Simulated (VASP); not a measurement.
Here is a VASP 6.6.1 calculation.

POSCAR

```
KTaO3
1.0
    3.9895772900      0.0000000000      0.0000000000
    0.0000000000      3.9895772900      0.0000000000
    0.0000000000      0.0000000000      3.9895772900
K Ta O
1 1 3
Direct
    0.5000000000      0.5000000000      0.5000000000
    0.0000000000      0.0000000000      0.0000000000
    0.5000000000      0.0000000000      0.0000000000
    0.0000000000      0.5000000000      0.0000000000
    0.0000000000      0.0000000000      0.5000000000
```

INCAR.step1

```
SYSTEM = KTaO3
PREC = Accurate
ENCUT = 770
ISMEAR = -1
SIGMA = 0.02
LREAL = .FALSE.
LASPH = .TRUE.
NELM = 120
NBANDS = 28
GGA = PE
ALGO = Normal
EDIFF = 1E-5
LWAVE = .TRUE.
LCHARG = .FALSE.
GGA_COMPAT = .FALSE.
```

The input INCAR.step2:

```
SYSTEM = KTaO3
PREC = Accurate
ENCUT = 770
EDIFF = 1E-6
ISMEAR = -1
SIGMA = 0.02
LREAL = .FALSE.
LASPH = .TRUE.
NELM = 120
ALGO = Normal
ISIF = 2
LWAVE = .FALSE.
LCHARG = .TRUE.
METAGGA = R2SCAN
LMIXTAU = .TRUE.
LELF = .TRUE.
LVHAR = .TRUE.
NBANDS = 28
ISTART = 1
GGA_COMPAT = .FALSE.
```

KPOINTS

```
regular mesh
0
G
  8 8 8
  0 0 0
```

Potentials or basis: VASP PAW PBE potentials, release 64 (K_sv, Ta_sv_GW, O).

Command:

```console
$ cat potpaw_PBE.64/K_sv/POTCAR potpaw_PBE.64/Ta_sv_GW/POTCAR potpaw_PBE.64/O/POTCAR > POTCAR
$ cp INCAR.step1 INCAR
$ mpirun -np 1 vasp_std > vasp.out
$ cp INCAR.step2 INCAR
$ mpirun -np 1 vasp_std > vasp.out
```

Question: What does it give for the band gap on the k mesh?

Answer: 2.62 eV (least direct gap 3.27 eV).

Question: Estimate the pressure.

Answer: 0.3 GPa.

Caveat: the PAW data sets were made with another functional, which shifts forces and pressure a little; spin-orbit coupling is left out, which moves the levels of the heavy elements. A k mesh can miss the band edges.

The r2SCAN single point behind this (5 atoms in its input) took 6.7 min (wall time) on one MPI rank of Intel Xeon Platinum 8375C (Ice Lake). The host was shared, so the time is rough.
